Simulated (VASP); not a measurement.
CdInS2: single point with PBE

The system is CdInS2.

```
Cd In S
1.0
     4.25426    0.00000    0.00000
    -2.12713    3.68430    0.00000
     0.00000    0.00000    6.24015
Cd In S
1 1 2
Direct
  0.00000 0.00000 0.00000
  0.00000 0.00000 0.50000
  0.66667 0.33333 0.75786
  0.33333 0.66667 0.24214
```

* Program: VASP 6.6.1
* Task: single point
* Functional: PBE
* Potentials or basis: VASP PAW PBE potentials, release 64 (Cd, In_d, S)
* Cutoff: 520 eV
* k mesh: 15 × 15 × 8
* Occupations: gaussian, width 0.15 eV
* Spin: no spin polarisation
* Dipole correction: no
* Further INCAR settings: ALGO = Normal; EDIFF = 1e-06; NBANDS = 26

```
Pressure               : -3.4 GPa
Largest force          : 0.174 eV/Å
Band gap on the k mesh : zero (an odd number of electrons rules out a gap without spin polarisation)
```

Forces on the atoms (eV/Å):
```
Cd   0.000  0.000  0.000
In   0.000  0.000  0.000
S    0.000  0.000  0.174
S    0.000  0.000 -0.174
```

Stress tensor (GPa, compression positive):
```
-6.59  0.00  0.00
 0.00 -6.59  0.00
 0.00  0.00  2.87
```

Levels at points of the mesh, in eV from the Fermi level:
| k point | band 15 | band 16 | band 17 | band 18 | band 19 | band 20 | band 21 | band 22 | band 23 | band 24 |
| --- | --- | --- | --- | --- | --- | --- | --- | --- | --- | --- |
| (0.00, 0.00, 0.00) | -2.20 | -2.20 | -1.78 | -1.78 | -1.46 | 0.83 | 3.93 | 4.01 | 4.01 | 6.28 |
| (0.00, 0.00, 0.50) | -2.02 | -2.02 | -1.89 | -1.89 | -0.04 | 0.35 | 4.02 | 4.02 | 4.90 | 4.93 |

Run time: 2.8 min on 1 thread of Intel(R) Xeon(R) 6975P-C (Granite Rapids) (shared host), peak memory 0.57 GiB.

Caveat: the stress differs along the axes, from -7 to 3 GPa; spin-orbit coupling is left out, which moves the levels of the heavy elements; an odd number of electrons without spin polarisation forces a metal; a magnetic or distorted state may lie lower.
